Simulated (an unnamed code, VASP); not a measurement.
Mo: VASP beside the unnamed code

INCAR

```
SYSTEM = Mo
  PREC = Accurate
  ENCUT = 520
  EDIFF = 1E-6
  ISMEAR = 0
  SIGMA = 0.15
  LREAL = .FALSE.
  LASPH = .TRUE.
  NELM = 80
  ALGO = Fast
  ISIF = 2
  LWAVE = .FALSE.
  LCHARG = .TRUE.
  GGA = PS
  LELF = .TRUE.
  LVHAR = .TRUE.
  NBANDS = 13
```

File KPOINTS:

```
regular mesh
0
G
  22 22 22
  0 0 0
```

File POSCAR:

```
Mo
1.0
   -1.5710000000      1.4767400000      1.5710000000
    1.5710000000     -1.4767400000      1.5710000000
    1.5710000000      1.4767400000     -1.5710000000
Mo
1
Direct
    0.0000000000      0.0000000000      0.0000000000
```

Input for the unnamed code:

```yaml
crystal:
  lattice:
    - [-1.571, 1.47674, 1.571]
    - [1.571, -1.47674, 1.571]
    - [1.571, 1.47674, -1.571]
  atoms:
    - { symbol: Mo, position: [0.0, 0.0, 0.0] }
basis:
  ecutwfc: 420
kpoints:
  mp_grid: { grid: [22, 22, 22] }
hamiltonian:
  xc: pbesol
scf:
  occupations: { method: gaussian, width: 0.15 }
output:
  forces: true
  stress: true
  eigenvalues: true
  write_density: true
  write_potential: true
  elf: true
  volumetric_format: npy
```

Change from the starting cell: strain -0.0600 x Voigt [0, 1, 0, 0, 0, 0], atoms carried along.

Alike in both runs: task single point; functional PBEsol; k mesh 22 × 22 × 22; occupations gaussian, width 0.15 eV; no spin polarisation.

|  | VASP | unnamed code |
| --- | --- | --- |
| version | VASP 6.6.1 | unnamed code |
| potentials or method | VASP PAW PBE potentials, release 64 (Mo_sv) | scalar-relativistic, plane waves, PAW |
| plane-wave cutoff (eV) | 520 | 420 |
| valence electrons in the cell | 14 | 14 |

|  | VASP | unnamed code | unnamed code less VASP |
| --- | --- | --- | --- |
| gap on the k mesh at the Fermi level (eV) | none | none | - |
| pressure (GPa) | 16.8 | 16.1 | -0.71 |
| traceless stress, the component that is largest in VASP (GPa) | 14.75 | 14.75 | -0.001 |

VASP's potentials were made for PBE, not for PBEsol. A gap of «none» marks a metal or a gap that the smearing closes. With one functional, cell and mesh, what is left measures potentials, basis and numerics.

Cost of the runs:

|  | VASP | unnamed code |
| --- | --- | --- |
| wall time | not given | 7.5 s |
| run on | 1 core | 1 thread |
| processor | Intel Xeon 6975P-C (Granite Rapids) | Arm Neoverse V2 |
| launch command | `mpirun -np 1 vasp_std > vasp.out` | `dft run input.yaml --threads 1 --pin off --max-ram 2560MiB --backend cpu --events-out ev --progress --plain --runs-dir out` |

Each time is that of a single run on a host shared with other jobs, which can slow it. A run may also have computed things that aren't shown. The unnamed code was a development build.
